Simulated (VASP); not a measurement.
# Al2BP3 (P3m1) in VASP: a series of runs, part 3 of 3

VASP 6.6.1. The steps go on from the part before.

**5. Single point, PBE**

This run uses another cell than the first one, of 17.84 Å³/atom.

Input file INCAR:

```
SYSTEM = Al2BP3
PREC     = Accurate       ! precision mode
ENCUT    = 520            ! plane-wave cutoff, eV
EDIFF    = 1E-7           ! SCF threshold, eV
ISMEAR   = 0              ! smearing method
SIGMA    = 0.02           ! smearing width, eV
LREAL    = .FALSE.        ! projectors in reciprocal space
LASPH    = .TRUE.         ! aspherical terms in the spheres
NELM     = 60             ! most SCF steps
ALGO     = Normal         ! electronic algorithm
ISIF     = 2              ! what is computed and relaxed
LWAVE    = .FALSE.        ! write WAVECAR
LCHARG   = .FALSE.        ! write CHGCAR
GGA      = PE             ! functional
NBANDS   = 21             ! bands
```

Input file KPOINTS:

```
Automatic mesh
0
G
  12 12 4
  0 0 0
```

Input file POSCAR:

```
Al2BP3
1.0
    3.6689478135      0.0000000000      0.0000000000
   -1.8344739068      3.1774020117      0.0000000000
    0.0000000000      0.0000000000      9.1801734091
Al B P
2 1 3
Direct
    0.3333333333      0.6666666667      0.6800218490
    0.6666666667      0.3333333333      0.3224432129
    0.0000000000      0.0000000000      0.0064857312
    0.3333333333      0.6666666667      0.9395967853
    0.6666666667      0.3333333333      0.5797170684
    0.0000000000      0.0000000000      0.2217353532
```

Potentials or basis: VASP PAW PBE potentials, release 64 (Al, B, P).

Command:

```console
> cat potpaw_PBE.64/Al/POTCAR potpaw_PBE.64/B/POTCAR potpaw_PBE.64/P/POTCAR > POTCAR
> mpirun -np 1 vasp_std > vasp.out
```

OUTCAR:

```text
SYSTEM = Al2BP3
   PREC = Accurate
   ENCUT = 520
   EDIFF = 1E-7
   ISMEAR = 0
   LREAL = .FALSE.
   LASPH = .TRUE.
   NELM = 60
   ISIF = 2
   GGA = PE

 ion  position               nearest neighbor table
   1  0.333  0.667  0.680-   5 2.31   5 2.31   5 2.31   4 2.38
   2  0.667  0.333  0.322-   6 2.31   6 2.31   6 2.31   5 2.36
   3  0.000  0.000  0.006-   6 1.98   4 2.21   4 2.21   4 2.21
   4  0.333  0.667  0.940-   3 2.21   3 2.21   3 2.21   1 2.38
   5  0.667  0.333  0.580-   1 2.31   1 2.31   1 2.31   2 2.36
[... 784 lines left out ...]
  -------------------------------------------------------------------------------------
  Total       -0.0637948     -0.0637948     -0.0885611      0.0000000     -0.0000000     -0.0000000
  in kB       -0.9550614     -0.9550614     -1.3258336      0.0000000     -0.0000000     -0.0000000
  external PRESSURE =      -1.0786521 kB  Pullay stress =       0.0000000 kB

 VOLUME and BASIS-vectors are now :
 -----------------------------------------------------------------------------
  energy-cutoff  :      520.00
  volume of cell :      107.02
      direct lattice vectors                 reciprocal lattice vectors
     3.668947813  0.000000000  0.000000000     0.272557706  0.157361265  0.000000000
    -1.834473907  3.177402012  0.000000000     0.000000000  0.314722530  0.000000000
     0.000000000  0.000000000  9.180173409     0.000000000  0.000000000  0.108930404

 POSITION                                       TOTAL-FORCE (eV/Angst)
 -----------------------------------------------------------------------------------
     -0.00000      2.11827      6.24272         0.000000     -0.000000     -0.006284
      1.83447      1.05913      2.96008        -0.000000      0.000000      0.003635
      0.00000      0.00000      0.05954         0.000000     -0.000000      0.005415
     -0.00000      2.11827      8.62566         0.000000     -0.000000      0.001977
      1.83447      1.05913      5.32190         0.000000      0.000000     -0.004605
      0.00000      0.00000      2.03557        -0.000000     -0.000000     -0.000138
 -----------------------------------------------------------------------------------
    total drift:                               -0.000000     -0.000000     -0.000390

  FREE ENERGIE OF THE ION-ELECTRON SYSTEM (eV)
  ---------------------------------------------------
  free  energy   TOTEN  =       -32.1903463243 eV

  energy  without entropy=      -32.1903463243  energy(sigma->0) =      -32.19034632
```

Wall time 92 s (1 thread of Intel Xeon 6975P-C (Granite Rapids), shared host); peak memory 0.3 GiB.

Results:

| Property | Result |
| --- | --- |
| Free energy | -32.1903 eV |
| Pressure | -0.1 GPa |
| Largest force | 0.006 eV/Å |
| Band gap on the k mesh | 1.07 eV (least direct gap 1.19 eV) |

Forces on the atoms (eV/Å):
```
Al   0.000  0.000 -0.006
Al   0.000  0.000  0.004
B    0.000  0.000  0.005
P    0.000  0.000  0.002
P    0.000  0.000 -0.005
P    0.000  0.000  0.000
```

**6. Relaxation of cell and atoms, PBE**

This run uses another cell than the first one, of 17.83 Å³/atom.

Input file INCAR:

```
SYSTEM = Al2BP3
ALGO = Normal
EDIFF = 1E-7
EDIFFG = -0.01
ENCUT = 600
GGA = PE
IBRION = 2
ISIF = 3
ISMEAR = 0
LASPH = .True.
LCHARG = .False.
LREAL = .False.
LWAVE = .False.
NELM = 80
NSW = 100
PREC = Accurate
SIGMA = 0.02
```

Input file KPOINTS:

```
k-points
0
Gamma
  12 12 4
  0 0 0
```

Input file POSCAR:

```
Al2BP3
1.0
    3.6697556020      0.0000000000      0.0000000000
   -1.8348778010      3.1781015770      0.0000000000
    0.0000000000      0.0000000000      9.1726712146
Al B P
2 1 3
Direct
    0.3333333333      0.6666666667      0.6801340632
    0.6666666667      0.3333333333      0.3222794590
    0.0000000000      0.0000000000      0.0062809961
    0.3333333333      0.6666666667      0.9396966842
    0.6666666667      0.3333333333      0.5799325125
    0.0000000000      0.0000000000      0.2216762849
```

Potentials or basis: VASP PAW PBE potentials, release 64 (Al, B, P).

Command:

```console
> cat potpaw_PBE.64/Al/POTCAR potpaw_PBE.64/B/POTCAR potpaw_PBE.64/P/POTCAR > POTCAR
> mpirun -np 1 vasp_std > vasp.out
```

Wall time 4.1 min (1 thread of Intel Xeon 6975P-C (Granite Rapids), shared host); peak memory 0.35 GiB.

The run converged. Its results:

| Item | Value |
| --- | --- |
| Free energy | -32.1917 eV |
| Relaxed volume | 17.82 Å³/atom |
| Relaxed cell | a = 3.668 Å, b = 3.668 Å, c = 9.178 Å, α = 90.00°, β = 90.00°, γ = 120.00° |
| Space group after relaxing (to 0.1 Å) | P3m1 (No. 156) |
| Energy gained by relaxing | 0.0 meV/atom |
| Ionic steps | 4 |
| Pressure after relaxing | 0.0 GPa |
| Largest force after relaxing | 0.005 eV/Å |
| Band gap on the k mesh | 1.06 eV (least direct gap 1.20 eV) |

Forces in eV/Å, atoms in the order of the input:
```
Al   0.000  0.000  0.000
Al   0.000  0.000 -0.003
B    0.000  0.000  0.005
P    0.000  0.000  0.000
P    0.000  0.000 -0.001
P    0.000  0.000 -0.001
```

Step by step:
| step | energy change (eV) | largest force (eV/Å) | pressure (GPa) | volume (Å³) |
| --- | --- | --- | --- | --- |
| 1 | 0.0000 | 0.0271 | -0.06 | 106.98 |
| 2 | -0.0001 | 0.0134 | 0.03 | 106.88 |
| 3 | -0.0001 | 0.0114 | 0.05 | 106.86 |
| 4 | -0.0001 | 0.0052 | -0.02 | 106.92 |

Final structure:
```
Al B P
1.0
     3.66769    0.00000    0.00000
    -1.83384    3.17631    0.00000
     0.00000    0.00000    9.17815
Al B P
2 1 3
Cartesian
  0.0000 2.1175 6.2411
  1.8338 1.0588 2.9600
  0.0000 0.0000 0.0594
  0.0000 2.1175 8.6238
  1.8338 1.0588 5.3204
  0.0000 0.0000 2.0352
```

Levels at points of the mesh, in eV from the valence-band top:
```
           k point  band 10  band 11  band 12  band 13  band 14  band 15
(0.00, 0.00, 0.00)    -0.54     0.00     0.00     1.20     3.01     3.19
(0.50, 0.00, 0.00)    -2.52    -1.71    -1.31     1.06     1.52     2.81
(0.00, 0.00, 0.50)    -0.43    -0.14    -0.14     1.26     3.23     3.30
(0.50, 0.00, 0.50)    -1.96    -1.49    -1.03     1.33     2.08     2.50
```

A k mesh can miss the band edges.

**7. Summary**

| task | cell | k mesh | cutoff (eV) | smearing | gap on the mesh (eV) | pressure (GPa) | relaxed volume (Å³/atom) | largest force (eV/Å) |
| --- | --- | --- | --- | --- | --- | --- | --- | --- |
| single point | a = 3.601, b = 3.601, c = 8.821 Å, angles 90.0, 90.0, 120.0°, 6 atoms, atomic positions A | 6 × 6 × 2 | 520 | gaussian 0.1 eV | 1.24 | 12.0 | - | 3.60 |
| single point | a = 3.670, b = 3.670, c = 9.173 Å, angles 90.0, 90.0, 120.0°, 6 atoms, atomic positions B | 6 × 6 × 2 | 520 | gaussian 0.1 eV | 1.07 | 0.0 | - | 0.03 |
| relaxation of cell and atoms | relaxed from a = 3.601, b = 3.601, c = 8.821 Å, angles 90.0, 90.0, 120.0°, 6 atoms, atomic positions A | 6 × 6 × 2 | 600 | gaussian 0.1 eV | 1.07 | 0.0 | 17.82 | 0.02 |
| single point | a = 3.669, b = 3.669, c = 9.180 Å, angles 90.0, 90.0, 120.0°, 6 atoms, atomic positions C | 12 × 12 × 4 | 520 | gaussian 0.02 eV | 1.07 | -0.1 | - | 0.01 |
| relaxation of cell and atoms | relaxed from a = 3.670, b = 3.670, c = 9.173 Å, angles 90.0, 90.0, 120.0°, 6 atoms, atomic positions B | 12 × 12 × 4 | 600 | gaussian 0.02 eV | 1.06 | 0.0 | 17.82 | 0.01 |

Alike in all rows: level PBE; potentials or basis VASP PAW PBE potentials, release 64 (Al, B, P); no spin polarisation.

Caveats: the cell stands under pressure (at least some runs); forces of over 1 eV/Å act on the atoms, so gaps and moduli don't describe the material at rest (at least some runs).

Absolute energies hang on the potentials; compare differences alone.
